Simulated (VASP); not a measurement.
# HgTe (F-43m) in VASP: a series of runs, part 2 of 3

VASP 6.6.1.

## (4) Vibrations by perturbation theory, PBE

This run uses another cell than the first one, of 31.46 Å³/atom.

File INCAR:

```
ALGO = Fast ; EDIFF = 1E-8
ENCUT = 520 ; GGA = PE
IBRION = 8 ; ISIF = 2
ISMEAR = -1 ; LASPH = True
LCHARG = True ; LREAL = False
LWAVE = False ; NELM = 60
NSW = 1 ; PREC = Accurate
SIGMA = 0.15
```

File KPOINTS:

```
k-points
0
Gamma
  12 12 12
```

File POSCAR:

```
HgTe
1.0
    0.0000000000      3.1568098571      3.1568098571
    3.1568098571      0.0000000000      3.1568098571
    3.1568098571      3.1568098571      0.0000000000
Hg Te
1 1
Direct
    0.0000000000      0.0000000000      0.0000000000
    0.7500000000      0.7500000000      0.7500000000
```

Potentials or basis: VASP PAW PBE potentials, release 64 (Hg, Te).

Launch:

```
$ cat potpaw_PBE.64/Hg/POTCAR potpaw_PBE.64/Te/POTCAR > POTCAR
$ mpirun -np 1 vasp_std > vasp.out
```

OUTCAR:

```text
EDIFF = 1E-8
   ENCUT = 520
   GGA = PE
   IBRION = 8
   ISIF = 2
   ISMEAR = -1
   LASPH = True
   LREAL = False
   NELM = 60
   NSW = 1
   PREC = Accurate

 ion  position               nearest neighbor table
   1  0.000  0.000  0.000-   2 2.73   2 2.73   2 2.73   2 2.73
   2  0.750  0.750  0.750-   1 2.73   1 2.73   1 2.73   1 2.73

  LATTYP: Found a face centered cubic cell.
 ALAT       =     6.3136197142

  Lattice vectors:

 A1 = (   0.0000000000,   3.1568098571,   3.1568098571)
 A2 = (   3.1568098571,   0.0000000000,   3.1568098571)
 A3 = (   3.1568098571,   3.1568098571,   0.0000000000)

Analysis of symmetry for initial positions (statically):
=====================================================================
 Subroutine PRICEL returns:
 Original cell was already a primitive cell.

 Routine SETGRP: Setting up the symmetry group for a
 face centered cubic supercell.

 Subroutine GETGRP returns: Found 24 space group operations
 (whereof 24 operations were pure point group operations)
 out of a pool of 48 trial point group operations.

The static configuration has the point symmetry T_d .

Analysis of symmetry for dynamics (positions and initial velocities):
=====================================================================
 Subroutine PRICEL returns:
 Original cell was already a primitive cell.

 Routine SETGRP: Setting up the symmetry group for a
 face centered cubic supercell.

 Subroutine GETGRP returns: Found 24 space group operations
 (whereof 24 operations were pure point group operations)
 out of a pool of 48 trial point group operations.

The dynamic configuration has the point symmetry T_d .

 Subroutine INISYM returns: Found 24 space group operations
 (whereof 24 operations are pure point group operations),
 and found     1 'primitive' translations

----------------------------------------------------------------------------------------

                                     Primitive cell

  volume of cell :      62.9181

  direct lattice vectors                    reciprocal lattice vectors
     0.000000000  3.156809857  3.156809857    -0.158387747  0.158387747  0.158387747
     3.156809857  0.000000000  3.156809857     0.158387747 -0.158387747  0.158387747
     3.156809857  3.156809857  0.000000000     0.158387747  0.158387747 -0.158387747

  length of vectors
     4.464403314  4.464403314  4.464403314     0.274335625  0.274335625  0.274335625

  position of ions in fractional coordinates (direct lattice)
     0.000000000  0.000000000  0.000000000
     0.750000000  0.750000000  0.750000000

  ion indices of the primitive-cell ions
   primitive index   ion index
                 1           1
                 2           2

[... 133 lines left out ...]
      3      -3.9164      2.00000
      4      -3.9164      2.00000
      5      -3.2962      2.00000
      6      -3.2962      2.00000
      7       3.3370      1.99192
      8       3.8833      1.73177
      9       3.8833      1.73177
     10       3.8833      1.73177
     11       7.9720      0.00000
     12       7.9720      0.00000
     13       7.9720      0.00000
[... 354 lines left out ...]
  band No.  band energies     occupation
      1      -7.9182      2.00000
      2      -3.7508      2.00000
      3      -3.7184      2.00000
      4      -3.3215      2.00000
      5      -3.2841      2.00000
      6      -2.9397      2.00000
      7      -1.8970      2.00000
      8       1.4624      2.00000
      9       2.4700      1.99997
     10       5.7634      0.00005
     11       8.3353      0.00000
     12       9.4442      0.00000
     13      10.8006      0.00000

 [... further k-points ...]
[... 5 lines left out ...]
  --------------------------------------------------------------------------------------
  -------------------------------------------------------------------------------------
  Total        3.1870998      3.1870998      3.1870998      0.0000000      0.0000000      0.0000000
  in kB       81.1579333     81.1579333     81.1579333      0.0000000      0.0000000      0.0000000
  external PRESSURE =      81.1579333 kB  Pullay stress =       0.0000000 kB

 VOLUME and BASIS-vectors are now :
 -----------------------------------------------------------------------------
  energy-cutoff  :      520.00
  volume of cell :       62.92
      direct lattice vectors                 reciprocal lattice vectors
     0.000000000  3.156809857  3.156809857    -0.158387747  0.158387747  0.158387747
     3.156809857  0.000000000  3.156809857     0.158387747 -0.158387747  0.158387747
     3.156809857  3.156809857  0.000000000     0.158387747  0.158387747 -0.158387747

 POSITION                                       TOTAL-FORCE (eV/Angst)
 -----------------------------------------------------------------------------------
      0.00000      0.00000      0.00000         0.000000      0.000000      0.000000
      4.73521      4.73521      4.73521        -0.000000     -0.000000     -0.000000
 -----------------------------------------------------------------------------------
    total drift:                                0.000000      0.000000      0.000000

  FREE ENERGIE OF THE ION-ELECTRON SYSTEM (eV)
  ---------------------------------------------------
  free  energy   TOTEN  =        -3.4203167186 eV

  energy  without entropy=       -3.4151216766  energy(sigma->0) =       -3.41771920

[... ionic steps 2 to 3 ...]

--------------------------------------- Ionic step        4  -------------------------------------------

------------------------ aborting loop because EDIFF is reached ----------------------------------------

[... ionic steps 5 to 6 ...]

--------------------------------------- Ionic step        7  -------------------------------------------

 Free energy of the ion-electron system (eV)
  ---------------------------------------------------
  ---------------------------------------------------
  free energy    TOTEN  =        -0.04762499 eV

  energy without entropy =       -0.04762499

------------------------ aborting loop because EDIFF is reached ----------------------------------------

 INTERNAL STRAIN TENSOR  FOR ION    2  DIRECTION 1   (eV/Angst):
 -----------------------------------------------------------------------------
    -0.00159  0.00000  0.00000
     0.00000  0.00484  9.23485
     0.00000  9.23485  0.00484

 INTERNAL STRAIN TENSOR FOR ION    2 for displacements in x,y,z  (eV/Angst):
          X           Y           Z          XY          YZ          ZX
  --------------------------------------------------------------------------------
  x     0.00000     0.00000     0.00000     0.00000     9.23485     0.00000
  y    -0.00000     0.00000    -0.00000     0.00000     0.00000     9.23485
  z     0.00000     0.00000     0.00000     9.23485     0.00000     0.00000

 SECOND DERIVATIVES (NOT SYMMETRIZED)
 ------------------------------------
               1X          1Y          1Z          2X          2Y          2Z
  1X    -5.458099    0.000000    0.000000    5.458099    0.000000    0.000000
  1Y     0.000000   -5.458099    0.000000    0.000000    5.458099    0.000000
  1Z     0.000000    0.000000   -5.458099    0.000000    0.000000    5.458099
  2X     5.452848    0.000000    0.000000   -5.452848    0.000000    0.000000
  2Y     0.000000    5.452848    0.000000    0.000000   -5.452848    0.000000
  2Z     0.000000    0.000000    5.452848    0.000000    0.000000   -5.452848

 Eigenvectors and eigenvalues of the dynamical matrix
 ----------------------------------------------------

   1 f  =    4.134532 THz    25.978033 2PiTHz  137.913157 cm-1    17.099044 meV
             X         Y         Z           dx          dy          dz
      0.000000  0.000000  0.000000     0.000000    0.623721    0.000000
      4.735215  4.735215  4.735215     0.000000   -0.781647    0.000000
[... 21 lines left out ...]
   6 f/i=    0.000970 THz     0.006095 2PiTHz    0.032357 cm-1     0.004012 meV
             X         Y         Z           dx          dy          dz
      0.000000  0.000000  0.000000     0.000000    0.000000    0.781647
      4.735215  4.735215  4.735215     0.000000    0.000000    0.623721

--------------------------------------------------------------------------------------------------------

 ELASTIC MODULI CONTR FROM IONIC RELAXATION (kBar)
 Direction    XX          YY          ZZ          XY          YZ          ZX
 --------------------------------------------------------------------------------
 XX          -0.0000     -0.0000     -0.0000     -0.0000      0.0000      0.0000
 YY          -0.0000     -0.0000     -0.0000     -0.0000     -0.0000      0.0000
 ZZ          -0.0000     -0.0000     -0.0000      0.0000     -0.0000      0.0000
 XY          -0.0000     -0.0000      0.0000   -412.5684      0.0000      0.0000
 YZ           0.0000     -0.0000     -0.0000      0.0000   -412.5684      0.0000
 ZX           0.0000      0.0000      0.0000      0.0000      0.0000   -412.5684
 --------------------------------------------------------------------------------
```

OSZICAR:

```text
N       E                     dE             d eps       ncg     rms          rms(c)
DAV:   1     0.110980183495E+03    0.11098E+03   -0.83223E+03  1888   0.121E+03
DAV:   2     0.757242280067E+00   -0.11022E+03   -0.10452E+03  1997   0.272E+02
[... 45 lines left out ...]
RMM:   7    -0.476239732228E-01    0.88088E-06    0.10869E-08 12093   0.892E-04    0.480E-04
RMM:   8    -0.476248084038E-01   -0.83518E-06    0.27201E-09 12220   0.391E-04    0.737E-05
RMM:   9    -0.476249270685E-01   -0.11866E-06   -0.71027E-09 11225   0.140E-04    0.267E-05
RMM:  10    -0.476249712260E-01   -0.44157E-07   -0.46293E-09 12556   0.468E-05    0.989E-06
RMM:  11    -0.476249894234E-01   -0.18197E-07   -0.92610E-10 12717   0.127E-05    0.969E-07
RMM:  12    -0.476249874677E-01    0.19557E-08    0.73722E-09 10818   0.420E-06    0.560E-07
 Linear response finished
```

Run time: 19 min. Hardware: 1 thread of Oxide Virtual Turin-like, shared host; peak memory 0.63 GiB.

Results:

- Highest phonon frequency at Γ, LO-TO splitting left out: 138 cm⁻¹

Phonon frequencies in cm⁻¹ (negative: imaginary):
| q point | frequencies |
| --- | --- |
| (0.000, 0.000, 0.000) | 0 0 0 138 138 138 |

Caveat: the cell stands under pressure or tension, which shifts response properties; spin-orbit coupling is left out, which moves the levels of the heavy elements.

(Continued in part 3 of 3.)
